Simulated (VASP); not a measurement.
Write the native input for VASP 6.6.1 that does the following.

```yaml
Task: single point
Functional: PBEsol
Potentials_or_basis: VASP PAW PBE potentials, release 64 (K_sv, H)
Cutoff: 400 eV
k_mesh: 2 × 2 × 2
Occupations: fermi-dirac, width 0.1 eV
Spin: no spin polarisation
Dipole_correction: no
Further_INCAR_settings: ALGO = Normal; EDIFF = 1e-06; NBANDS = 86
```

The structure of K16H (a cell with a defect) lies in POSCAR:

```
K16H
1.0
   10.4600000000      0.0000000000      0.0000000000
    0.0000000000     10.4600000000      0.0000000000
    0.0000000000      0.0000000000     10.4600000000
K H
16 1
Direct
    0.0353561134      0.0027936653      0.0000367520
    0.4645773847      0.0027527295      0.0000426754
   -0.0142786179      0.4793841028      0.0000687488
    0.0155525180     -0.0113543021      0.5001899590
    0.2499239837      0.2704618769      0.2641371685
    0.5141319890      0.4793622320      0.0000701740
    0.4842963307     -0.0113349808      0.5001912574
    0.7499275820      0.2310147974      0.2584930065
   -0.0088067653      0.5185896719      0.5001242989
    0.2499736940      0.7468726393      0.2146172965
    0.2499227722      0.2705894912      0.7359603988
    0.5086577223      0.5185758953      0.5001246265
    0.7499222711      0.7612800235      0.2344981604
    0.7499266110      0.2310541760      0.7417319735
    0.2499693525      0.7470042041      0.7855051331
    0.7499207967      0.7612202013      0.7657237119
    0.2498112619      0.8751702765      0.0007272286
```

These files were run (other wordings do the same):

INCAR

```
ALGO = Normal
EDIFF = 1E-6
ENCUT = 400
GGA = PS
GGA_COMPAT = F
ISIF = 2
ISMEAR = -1
LASPH = T
LCHARG = F
LREAL = F
LWAVE = F
NBANDS = 86
NELM = 120
PREC = Accurate
SIGMA = 0.1
```

KPOINTS

```
k-points
0
Gamma
  2 2 2
```

Potentials or basis: VASP PAW PBE potentials, release 64 (K_sv, H).

Run with:

```console
$ cat potpaw_PBE.64/K_sv/POTCAR potpaw_PBE.64/H/POTCAR > POTCAR
$ mpirun -np 1 vasp_std > vasp.out
```

It gave:

* Pressure: 0.0 GPa
* Largest force: 0.027 eV/Å
* Band gap on the k mesh: zero (an odd number of electrons rules out a gap without spin polarisation)

Caveat: the PAW data sets were made with another functional, which shifts forces and pressure a little.

Wall time 11 min on 1 thread of Intel(R) Xeon(R) Platinum 8375C CPU @ 2.90GHz (Ice Lake), with other jobs on the host, peak memory 0.87 GiB.
